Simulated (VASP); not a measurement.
Wanted: the native input for a VASP 6.6.1 run.

```yaml
Task: single point
Functional: LDA
Potentials_or_basis: VASP PAW LDA potentials, release 64 (Te, Pt)
Cutoff: 520 eV
k_mesh: 12 × 12 × 8
Occupations: gaussian, width 0.15 eV
Spin: collinear spin
Starting_moments: "[0.0, 0.0, 0.438, 0.438] μB"
Fixed_moment: 0.875 μB
Dipole_correction: no
Further_INCAR_settings: ALGO = Normal; EDIFF = 1e-06; NBANDS = 28
```

The structure of TePt lies in POSCAR:

```
TePt
1.0
    4.1415702800      0.0000000000      0.0000000000
   -2.0707851400      3.5867050741      0.0000000000
    0.0000000000      0.0000000000      5.4297017838
Te Pt
2 2
Direct
    0.3333333333      0.6666666667      0.2500000000
    0.6666666667      0.3333333333      0.7500000000
    0.0000000000      0.0000000000      0.0000000000
    0.0000000000      0.0000000000      0.5000000000
```

The input as run:

INCAR

```
PREC     = Accurate       # precision mode
ENCUT    = 520            # plane-wave cutoff, eV
EDIFF    = 1E-6           # SCF threshold, eV
ISMEAR   = 0              # smearing method
SIGMA    = 0.15           # smearing width, eV
LREAL    = False          # projectors in reciprocal space
LASPH    = True           # aspherical terms in the spheres
NELM     = 150            # most SCF steps
ALGO     = Normal         # electronic algorithm
ISIF     = 2              # what is computed and relaxed
LWAVE    = False          # write WAVECAR
LCHARG   = False          # write CHGCAR
ISPIN    = 2              # spin polarisation
MAGMOM   = 0 0 0.438 0.438 # initial moments
LORBIT   = 11             # projections on sites
NUPDOWN  = 0.875          # fixed moment
LMAXMIX  = 4              # l up to which the mixer works
GGA      = CA             # functional
NBANDS   = 28             # bands
```

KPOINTS

```
Automatic mesh
0
Gamma
  12 12 8
```

Potentials or basis: VASP PAW LDA potentials, release 64 (Te, Pt).

The run is started by

```console
$ cat potpaw_LDA.64/Te/POTCAR potpaw_LDA.64/Pt/POTCAR > POTCAR
$ mpirun -np 1 vasp_std > vasp.out
```

It gave:

```json
{
  "Pressure": "7.3 GPa",
  "Net moment": "0.88 μB per cell",
  "Site moments": "Te +0.13; Pt +0.22 μB",
  "Valence electrons inside the program's atomic spheres": "Te 3.36; Pt 9.49"
}
```

Caveat: the cell stands under pressure; the total moment is fixed, so each spin has its own Fermi level and the state may be an excited one.

It took 3.4 min on 1 thread of Intel(R) Xeon(R) Processor (Emerald Rapids), with other jobs on the host, peak memory 0.4 GiB.
